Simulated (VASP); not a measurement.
# TiB16N18 (a cell with a defect) in VASP: notebook, part 3 of 3

VASP 6.6.1. The steps go on from the part before.

### Step 6. Single point, PBE

Contents of INCAR:

```
PREC = Accurate
ENCUT = 520
EDIFF = 1E-6
ISMEAR = -1
SIGMA = 0.01
LREAL = Auto
LASPH = T
NELM = 120
ALGO = Normal
ISIF = 2
LWAVE = F
LCHARG = F
GGA = PE
NBANDS = 98
NELECT = 152.0
GGA_COMPAT = F
```

Contents of KPOINTS:

```
Automatic mesh
0
Gamma
  2 2 2
  0.5 0.5 0.5
```

Contents of POSCAR:

```
TiB16N18
1.0
    7.4650312800      0.0000000000      0.0000000000
   -3.7325156400      6.4649067300      0.0000000000
    0.0000000000      0.0000000000      6.4954828800
B Ti N
16 1 18
Direct
    0.0955505800      0.2037515800      0.3411141700
    0.1030846900      0.5351955600      0.2402259100
    0.1780731600      0.4431819700      0.6575191800
    0.1041920000      0.8722532100      0.2693098300
    0.1852575300      0.7777626600      0.7402620700
    0.4291868000      0.1973153300      0.2573163500
    0.5252453000      0.1001795500      0.7808140300
    0.4323069400      0.5367222100      0.2677936300
    0.4347849300      0.8692864400      0.2414470300
    0.5204845200      0.7743768900      0.6884171900
    0.7683057300      0.1993379900      0.2434403100
    0.8561846000      0.1129491900      0.6711679500
    0.7711394500      0.5366738200      0.2532776400
    0.8567360900      0.4414972800      0.7607357100
    0.7704434000      0.8708354900      0.2488835800
    0.8680971400      0.7821154800      0.7347421400
    0.4862789400      0.4522515000      0.8946759700
    0.0570981400      0.2367726500      0.5755283600
    0.2132503400      0.0905561900      0.2939625200
    0.0775281100      0.5490601700      0.7403359600
    0.2132699700      0.4240724900      0.2437079800
    0.0811522200      0.8865382100      0.7337027800
    0.2124874800      0.7583579400      0.2426019500
    0.4260324900      0.2029783600      0.8607477900
    0.5453608400      0.0906030100      0.2480091500
    0.4014842100      0.5538858600      0.6522290600
    0.5456221200      0.4254625000      0.2491939700
    0.4135316100      0.8846154000      0.7298010000
    0.5463239700      0.7581832300      0.2345118700
    0.7492065100      0.2163673000      0.7492810800
    0.8779314000      0.0892623300      0.2459134900
    0.7540846700      0.5580948400      0.7868447800
    0.8793129300      0.4238968100      0.2466884000
    0.7463002200      0.8854824400      0.6890791300
    0.8797510400      0.7575087400      0.2625254000
```

Potentials or basis: VASP PAW PBE potentials, release 64 (B, Ti_sv, N).

Command:

```console
$ cat potpaw_PBE.64/B/POTCAR potpaw_PBE.64/Ti_sv/POTCAR potpaw_PBE.64/N/POTCAR > POTCAR
$ mpirun -np 1 vasp_std > vasp.out
```

OUTCAR:

```text
PREC = Accurate
   ENCUT = 520
   EDIFF = 1E-6
   ISMEAR = -1
   LREAL = Auto
   LASPH = T
   NELM = 120
   ISIF = 2
   GGA = PE
   NELECT = 152.0

 ion  position               nearest neighbor table
   1  0.096  0.204  0.341-  19 1.52  31 1.54  21 1.56  18 1.59
   2  0.103  0.535  0.240-  21 1.43  23 1.44  33 1.45
   3  0.178  0.443  0.658-  20 1.44  18 1.44  26 1.44
   4  0.104  0.872  0.269-  19 1.42  23 1.45  35 1.45
   5  0.185  0.778  0.740-  22 1.38  28 1.48  20 1.48
   6  0.429  0.197  0.257-  19 1.42  25 1.44  27 1.48
   7  0.525  0.100  0.781-  24 1.41  28 1.43  30 1.46
[... 12 lines left out ...]
  20  0.078  0.549  0.740-  14 1.43   3 1.44   5 1.48
  21  0.213  0.424  0.244-   8 1.42   2 1.43   1 1.56
  22  0.081  0.887  0.734-   5 1.38  16 1.38
  23  0.212  0.758  0.243-   9 1.44   2 1.44   4 1.45
  24  0.426  0.203  0.861-   7 1.41  17 1.70
  25  0.545  0.091  0.248-   9 1.43  11 1.44   6 1.44
  26  0.401  0.554  0.652-   3 1.44  10 1.45  17 1.98
  27  0.546  0.425  0.249-   8 1.46  13 1.46   6 1.48
  28  0.414  0.885  0.730-  10 1.43   7 1.43   5 1.48
  29  0.546  0.758  0.235-   9 1.44   8 1.45  15 1.45
  30  0.749  0.216  0.749-  12 1.45  14 1.46   7 1.46
  31  0.878  0.089  0.246-  15 1.41  11 1.42   1 1.54
  32  0.754  0.558  0.787-  14 1.43  16 1.49  17 1.88
  33  0.879  0.424  0.247-  13 1.43   2 1.45  11 1.45
  34  0.746  0.885  0.689-  10 1.46  12 1.48  16 1.49
  35  0.880  0.758  0.263-  13 1.43  15 1.44   4 1.45

  LATTYP: Found a hexagonal cell.
 ALAT       =     7.4650312800
 C/A-ratio  =     0.8701213212

  Lattice vectors:

 A1 = (   7.4650312800,   0.0000000000,   0.0000000000)
 A2 = (  -3.7325156400,   6.4649067300,   0.0000000000)
 A3 = (   0.0000000000,   0.0000000000,   6.4954828800)

Analysis of symmetry for initial positions (statically):
[... 198 lines left out ...]
     AMIX_MAG =   1.60;   BMIX_MAG =  1.00
  volume/ion in A,a.u.               =       8.96        60.44
  Fermi-wavevector in a.u.,A,eV,Ry     =   1.286138  2.430448 22.506091  1.654151
  Thomas-Fermi vector in A             =   2.418230
   LORBIT       =      0    0 simple, 1 ext, 2 COOP (PROOUT), +10 PAW based schemes
   GGA     = PE    functional components
   LHFCALC =     F    Hartree Fock is set to
   AEXX    =    0.0000 exact exchange contribution
   IVDW    =     0    specifies the selected vdW correction
   LEPSILON=     F    determine dielectric tensor
   LRPA    =     F    only Hartree local field effects (RPA)
 non-spin polarized calculation
  energy-cutoff  :      520.00
  volume of cell :      313.48
 maximum number of plane-waves:      8452
   NGX = 27   NGY = 27   NGZ = 25

 number of electron     152.0000004 magnetization

 Free energy of the ion-electron system (eV)
  ---------------------------------------------------
  ext. energy  EPLUGINS =         0.00000000
  ---------------------------------------------------
  free energy    TOTEN  =      -291.89815332 eV

  energy without entropy =     -291.89815332  energy(sigma->0) =     -291.89815332

 E-fermi :   4.8207     XC(G=0): -10.4312

 val. band max:        4.5320651435   @ k =  -0.2500   0.2500   0.2500
 cond. band min:       5.9850453998   @ k =   0.2500   0.2500   0.2500
 fundamental gap:      1.4529802563
 Fermi energy:         4.8207478760

 k-point     1 :       0.2500    0.2500    0.2500
  band No.  band energies     occupation
      1     -52.3436      2.00000
      2     -28.8152      2.00000
      3     -28.7452      2.00000
      4     -28.6714      2.00000
      5     -15.2055      2.00000
      6     -14.6567      2.00000
[... 1081 lines left out ...]
     87       8.9360      0.00000
     88       9.2045      0.00000
 [bands above 88 left out]

------------------------ aborting loop because EDIFF is reached ----------------------------------------

  FORCE on cell =-STRESS in cart. coord.  units (eV):
  Direction    XX          YY          ZZ          XY          YZ          ZX
  --------------------------------------------------------------------------------------
  -------------------------------------------------------------------------------------
  Total       36.8848075     34.9740559     23.5438236     -0.3116001      1.2760898      1.3638277
  in kB      188.5179749    178.7521377    120.3323061     -1.5925857      6.5220853      6.9705134
  external PRESSURE =     162.5341396 kB  Pullay stress =       0.0000000 kB

 VOLUME and BASIS-vectors are now :
 -----------------------------------------------------------------------------
  energy-cutoff  :      520.00
  volume of cell :      313.48
      direct lattice vectors                 reciprocal lattice vectors
     7.465031280  0.000000000  0.000000000     0.133957912  0.077340636  0.000000000
    -3.732515640  6.464906730  0.000000000     0.000000000  0.154681273  0.000000000
     0.000000000  0.000000000  6.495482880     0.000000000  0.000000000  0.153953142

 POSITION                                       TOTAL-FORCE (eV/Angst)
 -----------------------------------------------------------------------------------
     -0.04722      1.31723      2.21570        -0.073865      0.061682     -0.007962
     -1.22810      3.45999      1.56038        -0.142877      0.079832     -0.019112
     -0.32486      2.86513      4.27090         0.101212     -0.135523     -0.112142
     -2.47790      5.63904      1.74930        -0.199357      0.095994      0.071198
     -1.52006      5.02816      4.80836         0.118260     -0.057739     -0.029409
      2.46741      1.27563      1.67139        -0.199507      0.154121      0.011553
[... 27 lines left out ...]
      2.26608      5.72456      4.47590        -0.052165      0.029613      0.013135
      3.73996      4.89722      1.70523         0.093553     -0.033847     -0.027013
 -----------------------------------------------------------------------------------
    total drift:                                0.000194     -0.007963     -0.003205

  FREE ENERGIE OF THE ION-ELECTRON SYSTEM (eV)
  ---------------------------------------------------
  free  energy   TOTEN  =      -291.8981533223 eV

  energy  without entropy=     -291.8981533223  energy(sigma->0) =     -291.89815332
```

It took 17 min on 1 thread of Oxide Virtual Turin-like, shared host; peak memory 0.48 GiB.

What came out:

* Free energy: -291.8982 eV
* Largest force: 0.415 eV/Å

Forces in eV/Å, atoms in the order of the input:
```
B   -0.074  0.062 -0.008
B   -0.143  0.080 -0.019
B    0.101 -0.136 -0.112
B   -0.199  0.096  0.071
B    0.118 -0.058 -0.029
B   -0.200  0.154  0.012
B    0.157  0.023 -0.075
B   -0.139  0.127  0.022
B   -0.162  0.086 -0.038
B    0.076  0.030  0.068
B   -0.138  0.061 -0.010
B    0.260 -0.061 -0.110
B   -0.177  0.074 -0.035
B    0.202 -0.073 -0.010
B   -0.116  0.074 -0.010
B    0.109 -0.166  0.002
Ti   0.102 -0.167 -0.047
N   -0.117 -0.023  0.059
N    0.130 -0.070 -0.010
N   -0.187  0.113  0.006
N    0.137 -0.028  0.120
N   -0.044  0.027 -0.114
N    0.217 -0.084 -0.005
N   -0.213  0.045  0.062
N    0.209 -0.142 -0.035
N    0.104  0.003  0.086
N    0.134 -0.067 -0.006
N   -0.106 -0.055  0.040
N    0.104 -0.163 -0.112
N   -0.263  0.049  0.099
N    0.092 -0.094  0.059
N   -0.173  0.369  0.074
N    0.158 -0.083  0.020
N   -0.052  0.030  0.013
N    0.094 -0.034 -0.027
```

Caveat: the cell carries a net charge on a neutralising background, which shifts energy and pressure; the cell is charged against a uniform background, so pressure and absolute levels hang on convention.
